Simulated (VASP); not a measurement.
**AcAs: single point with PBEsol**

The system is AcAs.

```xyz
2
Lattice="0.0000 3.6048 3.6048 3.6048 0.0000 3.6048 3.6048 3.6048 0.0000" Properties=species:S:1:pos:R:3 pbc="T T T"
Ac    0.0000    0.0000    0.0000
As    1.8024    1.8024    1.8024
```

* Program: VASP 6.6.1
* Task: single point
* Functional: PBEsol
* Potentials or basis: VASP PAW PBE potentials, release 64 (Ac, As)
* Cutoff: 500 eV
* k mesh: 4 × 4 × 4
* Occupations: gaussian, width 0.05 eV
* Spin: no spin polarisation
* Dipole correction: no
* Further INCAR settings: ALGO = Normal; EDIFF = 1e-06; NBANDS = 15

```
Pressure               : -3.5 GPa
Band gap on the k mesh : 0.94 eV (least direct gap 1.43 eV)
```

Levels at points of the mesh, in eV from the valence-band top:
```
           k point  band 6  band 7  band 8  band 9  band 10  band 11
(0.00, 0.00, 0.00)   -1.01   -1.01   -1.01    0.94     3.08     3.08
(0.50, 0.00, 0.00)   -1.28   -0.67   -0.67    2.80     3.17     3.36
(0.50, 0.50, 0.00)   -1.87   -0.02   -0.02    1.49     2.81     4.12
```

Run time: 11 s on 1 thread of Intel(R) Xeon(R) 6975P-C (Granite Rapids) (shared host), peak memory 0.24 GiB.

Caveat: the cell stands under tension; the PAW data sets were made with another functional, which shifts forces and pressure a little; spin-orbit coupling is left out, which moves the levels of the heavy elements. A k mesh can miss the band edges.
